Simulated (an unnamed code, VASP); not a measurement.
One calculation of MoS2, two programs

File INCAR:

```
SYSTEM = MoS2
PREC     = Accurate       ! precision mode
ENCUT    = 520            ! plane-wave cutoff, eV
EDIFF    = 1E-6           ! SCF threshold, eV
ISMEAR   = -1             ! smearing method
SIGMA    = 0.02           ! smearing width, eV
LREAL    = .FALSE.        ! projectors in reciprocal space
LASPH    = .TRUE.         ! aspherical terms in the spheres
NELM     = 80             ! most SCF steps
ALGO     = Normal         ! electronic algorithm
ISIF     = 2              ! what is computed and relaxed
LWAVE    = .FALSE.        ! write WAVECAR
LCHARG   = .FALSE.        ! write CHGCAR
GGA      = PE             ! functional
NBANDS   = 20             ! bands
```

File KPOINTS:

```
regular mesh
0
G
  10 10 10
  0 0 0
```

POSCAR

```
MoS2
1.0
    1.6510943617      0.9165959367      6.1939396871
   -1.6510943617      0.9165959367      6.1939396871
    0.0000000000     -1.8331918734      6.1939396871
Mo S
1 2
Direct
   -0.0014191935     -0.0014191935      0.0028046092
    0.4167964743      0.4167964743      0.4143396204
    0.2512893859      0.2512893859      0.2495224371
```

Input for the unnamed code:

```yaml
crystal:
  lattice:
    - [1.6510943617, 0.9165959367, 6.1939396871]
    - [-1.6510943617, 0.9165959367, 6.1939396871]
    - [0.0, -1.8331918734, 6.1939396871]
  atoms:
    - { symbol: Mo, position: [-0.0014191935, -0.0014191935, 0.0028046092] }
    - { symbol: S, position: [0.4167964743, 0.4167964743, 0.4143396204] }
    - { symbol: S, position: [0.2512893859, 0.2512893859, 0.2495224371] }
kpoints:
  mp_grid: { grid: [10, 10, 10] }
  band_path:
    path:
      - [0.0, 0.0, 0.0]
      - [-0.5, -0.5, -0.5]
      - [-0.5, -0.1812659202, -0.8187340798]
      - [-0.1812659202, 0.1812659202, -0.5]
      - [0.0, 0.0, -0.5]
      - [0.0, 0.3406329601, -0.3406329601]
      - [-0.3406329601, 0.0, -0.6593670399]
      - [-0.5, 0.0, -0.5]
      - [-0.1631393282, 0.1631393282, -0.5]
      - [0.174479, -0.174479, -0.5]
    npoints: 1
hamiltonian:
  xc: pbe
scf:
  occupations: { method: fermi_dirac, width: 0.02 }
  n_extra_bands: 4
output:
  forces: true
  stress: true
  eigenvalues: true
```

Change from the starting cell: uniaxial_x strain +4.0%.

Alike in both runs: task single point; functional PBE; k mesh 10 × 10 × 10; occupations fermi-dirac, width 0.02 eV; no spin polarisation.

```csv
,VASP,unnamed code
version,VASP 6.6.1,unnamed code
potentials or method,"VASP PAW PBE potentials, release 64 (Mo_sv, S)","plane waves, PAW"
plane-wave cutoff (eV),520,420
valence electrons in the cell,26,26
```

VASP gave:

| Property | Result |
| --- | --- |
| pressure (GPa) | -1.3 |
| traceless stress, the component that is largest in VASP (GPa) | -4.52 |
| rms of the force components (eV/Å) | 0.038 |

Estimate the unnamed code's values.

pressure (GPa): -1.2; traceless stress, the component that is largest in VASP (GPa): -4.53; rms of the force components (eV/Å): 0.044.

Atom by atom the forces differ by 0.006 eV/Å (rms over components).

How long it took:

- unnamed code: 17 s of wall time on 2 threads of an Arm Neoverse V1, started by `dft run input.yaml --threads 2 --pin off --max-ram 2211MiB --backend cpu --events-out ev --progress --plain --runs-dir out`.

Each time is that of a single run on a host shared with other jobs, which can slow it. A run may also have computed things that aren't shown. The unnamed code was a development build.
